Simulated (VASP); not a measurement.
## Fe: single point with PBE

The system is Fe.

```
CELL_PARAMETERS angstrom
2.87000 0.00000 0.00000
0.00000 2.87000 0.00000
0.00000 0.00000 2.87000
ATOMIC_POSITIONS crystal
Fe 0.00703 0.00486 0.99957
Fe 0.49718 0.49804 0.50270
```

```json
{"Program": "VASP 6.6.1", "Task": "single point", "Functional": "PBE", "Potentials or basis": "VASP PAW PBE potentials, release 64 (Fe)", "Cutoff": "600 eV", "k mesh": "5 × 5 × 5", "Occupations": "fermi-dirac, width 0.1 eV", "Spin": "collinear spin, ferromagnetic start", "Starting moments": "[-2.46, -2.46] μB"}
```

```json
{
 "Pressure": "-7.7 GPa",
 "Largest force": "0.285 eV/Å",
 "Net moment": "-4.43 μB per cell",
 "Site moments": "Fe -2.22 μB",
 "Valence electrons inside the program's atomic spheres": "Fe 7.19"
}
```

Forces in eV/Å, atoms in the order of the input:
```
Fe  -0.227 -0.157  0.072
Fe   0.227  0.157 -0.072
```

Levels at points of the mesh, in eV from the Fermi level:
Spin up:
```tsv
k point	band 3	band 4	band 5	band 6	band 7	band 8	band 9	band 10
(0.00, 0.00, 0.00)	-2.72	-0.28	-0.27	-0.27	1.71	1.72	2.27	2.27
```
Spin down:
| k point | band 8 | band 9 | band 10 | band 11 | band 12 | band 13 |
| --- | --- | --- | --- | --- | --- | --- |
| (0.00, 0.00, 0.00) | -1.08 | 0.08 | 0.08 | 0.09 | 9.72 | 9.72 |

Run time: 37 s on 1 thread of Intel(R) Xeon(R) Processor (Emerald Rapids), on a shared host, peak memory 0.18 GiB.

Caveat: the k points lie up to 0.44 Å⁻¹ apart.
